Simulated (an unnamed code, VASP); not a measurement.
Two plane-wave programs on CuI

```xyz
2
Lattice="0.0177 3.0147 3.0147 3.0147 0.0177 3.0147 3.0147 3.0147 0.0177" Properties=species:S:1:pos:R:3 pbc="T T T"
Cu    0.0042    0.0042    0.0042
I     1.5076    1.5076    1.5076
```

Change from the starting cell: epitaxial_111 strain -0.5%.

Alike in both runs: task single point; functional r2SCAN; k mesh 8 × 8 × 8; no spin polarisation.

|  | VASP | unnamed code |
| --- | --- | --- |
| version | VASP 6.6.1 | unnamed code |
| potentials or method | VASP PAW PBE potentials, release 64 (Cu, I) | plane waves, PAW |
| plane-wave cutoff (eV) | 520 | 500 |
| occupations | gaussian, width 0.01 eV | fixed |
| valence electrons in the cell | 18 | 36 |

```csv
,VASP,unnamed code,unnamed code less VASP
gap on the k mesh at the Fermi level (eV),1.69,1.68,-0.005
pressure (GPa),0.2,0.2,+0.04
"traceless stress, the component that is largest in VASP (GPa)",-0.14,-0.13,+0.006
```

VASP's potentials were made for PBE, not for r2SCAN. VASP's potentials hold 18 valence electrons a cell and the unnamed code's 36, so a difference there can come from the potentials and not from the codes.

Spin-orbit coupling is off throughout.

How long it took:

- unnamed code: 6 s of wall time on 4 threads of an Arm Neoverse V2, started by `dft run input.yaml --threads 4 --pin off --max-ram 4608MiB --backend cpu --events-out ev --progress --plain --runs-dir out`.

Each time is that of a single run on a shared host, so it is rough. A time includes anything else that the run computed. The unnamed code was a development build.
